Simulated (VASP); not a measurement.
Runs of VASP 6.6.1 on Zn. The structure is that of space group Im-3m (No. 229), or close to it. The cells are those of the table. This isn't the form of Zn at room conditions, which is hcp.

```csv
task,level,potentials or basis,cell,gap on the mesh (eV),pressure (GPa),relaxed volume (Å³/atom)
single point,BLYP+D3(BJ),"VASP PAW PBE potentials, release 64 (Zn)","a = 2.665 Å, angles 109.5°, 1 atom",none,(a),-
relaxation of cell and atoms,BLYP+D3(BJ),"VASP PAW PBE potentials, release 64 (Zn)","relaxed from a = 2.718 Å, angles 109.5°, 1 atom",none,0.0,14.64
relaxation of cell and atoms,LDA,"VASP PAW LDA potentials, release 64 (Zn)","relaxed from a = 2.718 Å, angles 109.5°, 1 atom",none,-0.1,13.85
single point,PBEsol+D3(BJ),"VASP PAW PBE potentials, release 64 (Zn)","a = 2.610 Å, angles 109.5°, 1 atom",none,0.5,-
```

Alike in all rows: no spin polarisation; k mesh 10 × 10 × 10; cutoff (eV) 500; smearing fermi-dirac 0.1 eV.

Task: Fill in the values left out.

Result: (a) 0.4.

Caveats: the PAW data sets were made with another functional, which shifts forces and pressure a little (at least some runs).

A gap of «none» marks levels without a gap at the run's occupations.

Wall time of the runs: PBEsol+D3(BJ) single point, 8.3 s; BLYP+D3(BJ) single point, 15 s; LDA cell relaxation, 18 s; BLYP+D3(BJ) cell relaxation, 26 s. They ran on one MPI rank of various AMD EPYC and Intel Xeon processors. Launch command: `mpirun -np 1 vasp_std > vasp.out`. Each time covers all that its run computed. The hosts were shared with other jobs, which can slow a run.
